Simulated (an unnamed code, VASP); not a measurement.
# Mg3O2: VASP beside the unnamed code

```
Mg O
1.0
     2.64073    1.52462    5.21303
    -2.64073    1.52462    5.21303
     0.00000   -3.04925    5.21303
Mg O
6 4
Direct
  0.42239 0.07761 0.75000
  0.07761 0.75000 0.42239
  0.75000 0.42239 0.07761
  0.25000 0.57761 0.92239
  0.92239 0.25000 0.57761
  0.57761 0.92239 0.25000
  0.33619 0.33619 0.33619
  0.16381 0.16381 0.16381
  0.83619 0.83619 0.83619
  0.66381 0.66381 0.66381
```

Alike in both runs: functional PBE; k mesh 4 × 4 × 4; occupations gaussian, width 0.2 eV; no spin polarisation.

The unnamed code relaxed the structure, and its values are those at the end. VASP's run is a single point on that final structure, the one shown.

```csv
,VASP,unnamed code
version,VASP 6.6.1,unnamed code
potentials or method,"VASP PAW PBE potentials, release 64 (Mg, O)","scalar-relativistic, plane waves, PAW"
plane-wave cutoff (eV),600,420
valence electrons in the cell,36,84
```

```csv
,VASP,unnamed code,unnamed code less VASP
gap on the k mesh at the Fermi level (eV),0.48,0.49,+0.003
least direct gap on the mesh (eV),0.78,0.78,+0.006
pressure (GPa),-1.0,-0.4,+0.62
rms of the force components (eV/Å),0.015,0.013,-0.0015
```

VASP's potentials hold 36 valence electrons a cell and the unnamed code's 84, so a difference there can come from the potentials and not from the codes.

How long it took:

- unnamed code: 47 s of wall time on 1 thread of an AMD EPYC (Zen 3), started by `dft run input.yaml --threads 1 --pin off --max-ram 2560MiB --backend cpu --events-out ev --progress --plain --runs-dir out`.

Each time is that of a single run on a host shared with other jobs, which can slow it. The unnamed code's time covers its whole relaxation, of 5 steps. The unnamed code was a development build.
